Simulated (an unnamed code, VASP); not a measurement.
Two plane-wave programs on Ti2C5

Contents of INCAR:

```
PREC = Accurate ; ENCUT = 600
EDIFF = 1E-6 ; ISMEAR = 0
SIGMA = 0.2 ; LREAL = F
LASPH = T ; NELM = 120
ALGO = Normal ; ISIF = 2
LWAVE = F ; LCHARG = F
GGA = PE ; NBANDS = 31
GGA_COMPAT = F
```

File KPOINTS:

```
regular mesh
0
Gamma
  8 6 4
```

POSCAR

```
Ti2C5
1.0
    2.6357859393      0.0019395137     -0.0109635786
    0.0032563489     -4.3384946944      0.0400468343
   -1.3435173149      1.0476247115     -6.1719565998
Ti C
2 5
Direct
    0.9186777663      0.2012992125      0.3372313597
    0.0813222337      0.7987007875      0.6627686403
    0.2564064446      0.0876215979      0.0128187069
    0.2494763086      0.4213566412      0.9989676100
    0.7435935554      0.9123784021      0.9871812931
    0.7505236914      0.5786433588      0.0010323900
    0.5000000000      0.0000000000      0.5000000000
```

Input for the unnamed code:

```yaml
crystal:
  lattice:
    - [2.6357859393, 0.0019395137, -0.0109635786]
    - [0.0032563489, -4.3384946944, 0.0400468343]
    - [-1.3435173149, 1.0476247115, -6.1719565998]
  atoms:
    - { symbol: Ti, position: [0.9186777663, 0.2012992125, 0.3372313597] }
    - { symbol: Ti, position: [0.0813222337, 0.7987007875, 0.6627686403] }
    - { symbol: C, position: [0.2564064446, 0.0876215979, 0.0128187069] }
    - { symbol: C, position: [0.2494763086, 0.4213566412, 0.99896761] }
    - { symbol: C, position: [0.7435935554, 0.9123784021, 0.9871812931] }
    - { symbol: C, position: [0.7505236914, 0.5786433588, 0.00103239] }
    - { symbol: C, position: [0.5, 0.0, 0.5] }
basis:
  ecutwfc: 420
kpoints:
  mp_grid: { grid: [8, 6, 4] }
hamiltonian:
  xc: pbe
scf:
  occupations: { method: gaussian, width: 0.2 }
  lower_state_search: "off"
output:
  forces: true
  stress: true
  eigenvalues: true
```

Alike in both runs: task single point; functional PBE; k mesh 8 × 6 × 4; occupations gaussian, width 0.2 eV; no spin polarisation.

|  | VASP | unnamed code |
| --- | --- | --- |
| version | VASP 6.6.1 | unnamed code |
| potentials or method | VASP PAW PBE potentials, release 64 (Ti_sv, C) | scalar-relativistic, plane waves, PAW |
| plane-wave cutoff (eV) | 600 | 420 |
| valence electrons in the cell | 44 | 44 |

|  | VASP | unnamed code | unnamed code less VASP |
| --- | --- | --- | --- |
| gap on the k mesh at the Fermi level (eV) | none | none | - |
| pressure (GPa) | 0.0 | 0.0 | +0.02 |
| traceless stress, the component that is largest in VASP (GPa) | -0.20 | -0.15 | +0.051 |
| rms of the force components (eV/Å) | 0.010 | 0.010 | +0.0006 |

Atom by atom the forces differ by 0.008 eV/Å (rms over components). A gap of «none» marks a metal or a gap that the smearing closes. The functional is the same, so the differences come from potentials, cutoffs and numerics.

How long it took:

|  | unnamed code | VASP |
| --- | --- | --- |
| wall time | 13 s | not given |
| run on | 1 thread | 1 core |
| processor | Intel Xeon Platinum 8259CL (Skylake/Cascade Lake) | Intel Xeon Platinum 8259CL (Skylake/Cascade Lake) |
| launch command | `dft run input.yaml --threads 1 --pin off --max-ram 2560MiB --backend cpu --events-out ev --progress --plain --runs-dir out` | `mpirun -np 1 vasp_std > vasp.out` |

Each time is that of a single run on a shared host, so it is rough. A time includes anything else that the run computed. The unnamed code was a development build.
